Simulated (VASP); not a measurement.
# AlGa3N4 (Pm) in VASP: relaxation of shape and atoms at fixed volume with PBEsol

Aim: the relaxation of shape and atoms at fixed volume of AlGa3N4 with PBEsol.

All numbers are computed with VASP 6.6.1; they aren't measurements. Logs are shortened: lines on timing, memory, paths and dates and some standing lists are left out, and cuts for length are marked.

**1. The cell of the first run**

It takes space group Pm (No. 6, monoclinic). The conventional cell has a = 5.037 Å, b = 3.101 Å, c = 5.367 Å, α = 90.00°, β = 90.04°, γ = 90.00°. Within 2.5 Å of Al (site symmetry m) lie 4 N at 1.86 Å. Within 2.5 Å of Ga (site symmetry m) lie 4 N at 1.90 to 1.91 Å. Within 2.5 Å of Ga (site symmetry m) lie 4 N at 1.90 to 1.92 Å. Ga (site symmetry m) has 4 N at 1.91 to 1.92 Å within 2.5 Å. Within 2.5 Å of N (site symmetry m) lie 1 Al at 1.86 Å and 3 Ga at 1.91 Å. N (site symmetry m) has 2 Al at 1.86 Å and 2 Ga at 1.92 Å within 2.5 Å. N (site symmetry m) has 4 Ga at 1.90 to 1.91 Å within 2.5 Å. Within 2.5 Å of N (site symmetry m) lie 1 Al at 1.86 Å and 3 Ga at 1.90 Å.

**2. Relaxation of shape and atoms at fixed volume, PBEsol (10.48 Å³/atom)**

The input, INCAR:

```
ALGO     = Normal         # electronic algorithm
EDIFF    = 1E-6           # SCF threshold, eV
EDIFFG   = -0.01          # ionic threshold
ENCUT    = 600            # plane-wave cutoff, eV
GGA      = PS             # functional
IBRION   = 2              # ionic algorithm
ISIF     = 4              # what is computed and relaxed
ISMEAR   = 0              # smearing method
LASPH    = True           # aspherical terms in the spheres
LCHARG   = False          # write CHGCAR
LREAL    = False          # projectors in reciprocal space
LWAVE    = False          # write WAVECAR
NELM     = 100            # most SCF steps
NSW      = 50             # ionic steps
PREC     = Accurate       # precision mode
SIGMA    = 0.02           # smearing width, eV
```

The input, KPOINTS:

```
k-points
0
Gamma
  6 8 6
```

The input, POSCAR:

```
AlGa3N4
1.0
    5.0369200575      0.0000000000     -0.0000024067
    0.0000000000      3.1007329351      0.0000000000
   -0.0036415376      0.0000000000      5.3665231129
Al Ga N
1 3 4
Direct
    0.0007486771      0.5000000000      0.6674181601
    0.4990800348      0.5000000000      0.3349842871
    0.4989935754      0.0000000000      0.8314609988
    0.9998139886      0.0000000000      0.1661388884
    0.1195961357      0.5000000000      0.3400889124
    0.1176364278      0.0000000000      0.8263869763
    0.6203636139      0.0000000000      0.1661874429
    0.6313675567      0.5000000000      0.6673353339
```

Potentials or basis: VASP PAW PBE potentials, release 64 (Al, Ga_d, N).

Run with:

```
cat potpaw_PBE.64/Al/POTCAR potpaw_PBE.64/Ga_d/POTCAR potpaw_PBE.64/N/POTCAR > POTCAR
mpirun -np 1 vasp_std > vasp.out
```

OUTCAR:

```text
EDIFF = 1E-6
   EDIFFG = -0.01
   ENCUT = 600
   GGA = PS
   IBRION = 2
   ISIF = 4
   ISMEAR = 0
   LASPH = True
   LREAL = False
   NELM = 100
   NSW = 50
   PREC = Accurate

 ion  position               nearest neighbor table
   1  0.001  0.500  0.667-   5 1.86   8 1.86   6 1.86   6 1.86   3 3.08   3 3.08   2 3.08   2 3.09
                             4 3.09   4 3.09   3 3.09   3 3.09   4 3.10   4 3.10
   2  0.499  0.500  0.335-   7 1.90   7 1.90   8 1.90   5 1.91   1 3.08   1 3.09
   3  0.499  0.000  0.831-   7 1.90   8 1.90   8 1.90   6 1.92   1 3.08   1 3.08   1 3.09   1 3.09

   4  1.000  0.000  0.166-   5 1.91   5 1.91   7 1.91   6 1.92   1 3.09   1 3.09   1 3.10   1 3.10

   5  0.120  0.500  0.340-   1 1.86   4 1.91   4 1.91   2 1.91
   6  0.118  0.000  0.826-   1 1.86   1 1.86   4 1.92   3 1.92
   7  0.620  0.000  0.166-   2 1.90   2 1.90   3 1.90   4 1.91
   8  0.631  0.500  0.667-   1 1.86   2 1.90   3 1.90   3 1.90

  LATTYP: Found a simple monoclinic cell.
 ALAT       =     5.0369200575
 B/A-ratio  =     0.6156009823
 C/A-ratio  =     1.0654376657
 COS(beta)  =    -0.0006790432

  Lattice vectors:

 A1 = (   5.0369200575,   0.0000000000,  -0.0000024067)
 A2 = (   0.0000000000,   3.1007329351,   0.0000000000)
 A3 = (  -0.0036415376,   0.0000000000,   5.3665231129)

Analysis of symmetry for initial positions (statically):
=====================================================================
 Subroutine PRICEL returns:
 Original cell was already a primitive cell.

 Routine SETGRP: Setting up the symmetry group for a
 simple monoclinic supercell.

 Subroutine GETGRP returns: Found  2 space group operations
 (whereof  2 operations were pure point group operations)
 out of a pool of  4 trial point group operations.

The static configuration has the point symmetry C_1h.

Analysis of symmetry for dynamics (positions and initial velocities):
=====================================================================
 Subroutine PRICEL returns:
 Original cell was already a primitive cell.

 Routine SETGRP: Setting up the symmetry group for a
 simple monoclinic supercell.

 Subroutine GETGRP returns: Found  2 space group operations
 (whereof  2 operations were pure point group operations)
 out of a pool of  4 trial point group operations.

The dynamic configuration has the point symmetry C_1h.

 Subroutine INISYM returns: Found  2 space group operations
 (whereof  2 operations are pure point group operations),
 and found     1 'primitive' translations

----------------------------------------------------------------------------------------

                                     Primitive cell

  volume of cell :      83.8151

  direct lattice vectors                    reciprocal lattice vectors
     5.036920057  0.000000000 -0.000002407     0.198534023  0.000000000  0.000134718
     0.000000000  3.100732935  0.000000000     0.000000000  0.322504395  0.000000000
    -0.003641538  0.000000000  5.366523113     0.000000089  0.000000000  0.186340388

  length of vectors
     5.036920058  3.100732935  5.366524348     0.198534068  0.322504395  0.186340388

  position of ions in fractional coordinates (direct lattice)
     0.000748677  0.500000000  0.667418160
     0.499080035  0.500000000  0.334984287
     0.498993575  0.000000000  0.831460999
     0.999813989  0.000000000  0.166138888
     0.119596136  0.500000000  0.340088912
     0.117636428  0.000000000  0.826386976
     0.620363614  0.000000000  0.166187443
     0.631367557  0.500000000  0.667335334

  ion indices of the primitive-cell ions
   primitive index   ion index
                 1           1
                 2           2
                 3           3
                 4           4
                 5           5
                 6           6
                 7           7
                 8           8

----------------------------------------------------------------------------------------

 KPOINTS: k-points

Automatic generation of k-mesh.
 Grid dimensions read from file:
 generate k-points for:    6    8    6

 Generating k-lattice:

  Cartesian coordinates                     Fractional coordinates (reciprocal lattice)
     0.033089004  0.000000000  0.000022453     0.166666667  0.000000000  0.000000000
     0.000000000  0.040313049  0.000000000     0.000000000  0.125000000  0.000000000
     0.000000015  0.000000000  0.031056731     0.000000000  0.000000000  0.166666667

  Length of vectors
     0.033089011  0.040313049  0.031056731

  Shift w.r.t. Gamma in fractional coordinates (k-lattice)
     0.000000000  0.000000000  0.000000000

 Subroutine IBZKPT returns following result:
 ===========================================

 Found    100 irreducible k-points:

 Following reciprocal coordinates:
            Coordinates               Weight
  0.000000  0.000000  0.000000      1.000000
  0.166667  0.000000  0.000000      2.000000
  0.333333  0.000000 -0.000000      2.000000
  0.500000  0.000000  0.000000      1.000000
  0.000000  0.125000  0.000000      2.000000
  0.166667  0.125000  0.000000      4.000000
[... 16 lines left out ...]
  0.333333  0.000000  0.166667      2.000000
  0.500000  0.000000  0.166667      2.000000
 [... further k-points ...]
   k-points           NKPTS =    100   k-points in BZ     NKDIM =    100   number of bands    NBANDS=     37
   number of dos      NEDOS =    301   number of ions     NIONS =      8
   total plane-waves  NPLWV =  53760
   dimension x,y,z NGX =    40 NGY =   28 NGZ =   48
   dimension x,y,z NGXF=    80 NGYF=   56 NGZF=   96
   ions per type =               1   3   4
   NGX,Y,Z   is equivalent  to a cutoff of  13.20, 15.01, 14.87 a.u.
   NGXF,Y,Z  is equivalent  to a cutoff of  26.40, 30.02, 29.74 a.u.
 SYSTEM =  unknown system
   PREC   = accura    normal or accurate (medium, high low for compatibility)
   ISTART =      0    job   : 0-new  1-cont  2-samecut
   ICHARG =      2    charge: 1-file 2-atom 10-const
   ISPIN  =      1    spin polarized calculation?
   LNONCOLLINEAR =      F non collinear calculations
   LSORBIT =      F    spin-orbit coupling
   LASPH  =      T    aspherical Exc in radial PAW
   ENCUT  =  600.0 eV  44.10 Ry    6.64 a.u.  10.06  6.19 10.72*2*pi/ulx,y,z
   NELM   =    100;   NELMIN=  2; NELMDL= -5     # of ELM steps
   EDIFF  = 0.1E-05   stopping-criterion for ELM
   LREAL  =      F    real-space projection
   EDIFFG = -.1E-01   stopping-criterion for IOM
   NSW    =     50    number of steps for IOM
   IBRION =      2    ionic relax: 0-MD 1-quasi-New 2-CG
   NFREE  =      1    steps in history (QN), initial steepest desc. (CG)
   ISIF   =      4    stress and relaxation
   ISYM   =      2    0-nonsym 1-usesym 2-fastsym
   POTIM  = 0.5000    time-step for ionic-motion
   TEBEG  =    0.0;   TEEND  =   0.0 temperature during run
   PSTRESS=    0.0 pullay stress
   NELECT =      62.0000    total number of electrons
   NUPDOWN=      -1.0000    fix difference up-down
   EMIN   =  10.00;   EMAX   =-10.00  energy-range for DOS
   EFERMI =   0.00;   METHOD = LEGACY
   ISMEAR =     0;   SIGMA  =   0.02  broadening in eV -4-tet -1-fermi 0-gaus
   EFERMI_NEDOS =   21; number of points for ismear=-14 and -15
   IALGO  =     38    algorithm
   IMIX   =      4    mixing-type and parameters
     AMIX     =   0.40;   BMIX     =  1.00
     AMIX_MAG =   1.60;   BMIX_MAG =  1.00
  volume/ion in A,a.u.               =      10.48        70.70
  Fermi-wavevector in a.u.,A,eV,Ry     =   1.480578  2.797886 29.825478  2.192111
  Thomas-Fermi vector in A             =   2.594595
   LORBIT       =      0    0 simple, 1 ext, 2 COOP (PROOUT), +10 PAW based schemes
   GGA     = PS    functional components
   LHFCALC =     F    Hartree Fock is set to
   AEXX    =    0.0000 exact exchange contribution
   IVDW    =     0    specifies the selected vdW correction
   LEPSILON=     F    determine dielectric tensor
   LRPA    =     F    only Hartree local field effects (RPA)
 conjugate gradient relaxation of ions
 non-spin polarized calculation
 Gauss-broadening in eV      SIGMA  =   0.02
  energy-cutoff  :      600.00
  volume of cell :       83.82
 maximum number of plane-waves:      2822
   NGX = 21   NGY = 13   NGZ = 21

--------------------------------------- Ionic step        1  -------------------------------------------

 number of electron      61.9999995 magnetization

 Free energy of the ion-electron system (eV)
  ---------------------------------------------------
  ext. energy  EPLUGINS =         0.00000000
  ---------------------------------------------------
  free energy    TOTEN  =       -54.82214276 eV

  energy without entropy =      -54.82214276  energy(sigma->0) =      -54.82214276

------------------------ aborting loop because EDIFF is reached ----------------------------------------

  FORCE on cell =-STRESS in cart. coord.  units (eV):
  Direction    XX          YY          ZZ          XY          YZ          ZX
  --------------------------------------------------------------------------------------
  -------------------------------------------------------------------------------------
  Total        6.8715519      6.9059888      6.8901878      0.0000000      0.0000000     -0.0046529
  in kB      131.3539046    132.0121879    131.7101416      0.0000000      0.0000000     -0.0889430
  external PRESSURE =     131.6920780 kB  Pullay stress =       0.0000000 kB
[... 69 lines left out ...]
  energy  without entropy=      -54.8221633131  energy(sigma->0) =      -54.82216331

--------------------------------------- Ionic step        3  -------------------------------------------

 number of electron      61.9999995 magnetization

 Free energy of the ion-electron system (eV)
  ---------------------------------------------------
  ext. energy  EPLUGINS =         0.00000000
  ---------------------------------------------------
  free energy    TOTEN  =       -54.82216853 eV

  energy without entropy =      -54.82216853  energy(sigma->0) =      -54.82216853

 E-fermi :   6.2033     XC(G=0): -12.0568

 val. band max:        6.1167817749   @ k =   0.0000   0.0000   0.0000
 cond. band min:       8.9243019123   @ k =   0.0000   0.0000   0.0000
 fundamental gap:      2.8075201374
 Fermi energy:         6.2032957935

 k-point     1 :       0.0000    0.0000    0.0000
  band No.  band energies     occupation
      1     -10.2332      2.00000
      2      -9.0631      2.00000
      3      -8.8656      2.00000
      4      -8.5414      2.00000
      5      -7.1630      2.00000
      6      -7.1611      2.00000
[... 949 lines left out ...]
     36      14.2705      0.00000
     37      14.5751      0.00000

 [... further k-points ...]

------------------------ aborting loop because EDIFF is reached ----------------------------------------

  FORCE on cell =-STRESS in cart. coord.  units (eV):
  Direction    XX          YY          ZZ          XY          YZ          ZX
  --------------------------------------------------------------------------------------
  -------------------------------------------------------------------------------------
  Total        6.9302834      6.8841752      6.8836958      0.0000000      0.0000000      0.0009896
  in kB      132.4765934    131.5952065    131.5860437      0.0000000      0.0000000      0.0189170
  external PRESSURE =     131.8859478 kB  Pullay stress =       0.0000000 kB
[... 23 lines left out ...]
  FREE ENERGIE OF THE ION-ELECTRON SYSTEM (eV)
  ---------------------------------------------------
  free  energy   TOTEN  =       -54.8221685306 eV

  energy  without entropy=      -54.8221685306  energy(sigma->0) =      -54.82216853

 reached required accuracy - stopping structural energy minimisation
```

Run time: 14 min. Hardware: 1 thread of Oxide Virtual Turin-like, shared host; peak memory 0.42 GiB.

What came out:

```yaml
Free_energy: -54.8222 eV
Energy_gained_by_relaxing: 0.0 meV/atom
Ionic_steps: 3
Pressure_after_relaxing: 13.2 GPa
Largest_force_after_relaxing: 0.006 eV/Å
Band_gap_on_the_k_mesh: 2.81 eV
```

Forces on the atoms (eV/Å):
```
Al   0.005  0.000 -0.001
Ga   0.004  0.000  0.000
Ga  -0.003  0.000 -0.002
Ga  -0.003  0.000 -0.001
N   -0.003  0.000 -0.001
N    0.000  0.000  0.001
N   -0.003  0.000 -0.002
N    0.002  0.000  0.006
```

Stress tensor (GPa, compression positive):
```
13.25  0.00  0.00
 0.00 13.16  0.00
 0.00  0.00 13.16
```

Final structure:
```yaml
crystal:
  lattice:
    - [5.03656, 0.00000, -0.00010]
    - [0.00000, 3.10094, 0.00000]
    - [-0.00374, 0.00000, 5.36654]
  atoms:
    - { symbol: Al, position: [0.00082, 0.50000, 0.66750] }
    - { symbol: Ga, position: [0.49903, 0.50000, 0.33504] }
    - { symbol: Ga, position: [0.49887, 0.00000, 0.83140] }
    - { symbol: Ga, position: [0.99980, 0.00000, 0.16607] }
    - { symbol: N, position: [0.11963, 0.50000, 0.34003] }
    - { symbol: N, position: [0.11767, 0.00000, 0.82643] }
    - { symbol: N, position: [0.62039, 0.00000, 0.16615] }
    - { symbol: N, position: [0.63139, 0.50000, 0.66737] }
```

Caveat: the PAW data sets were made with another functional, which shifts forces and pressure a little. A k mesh can miss the band edges.
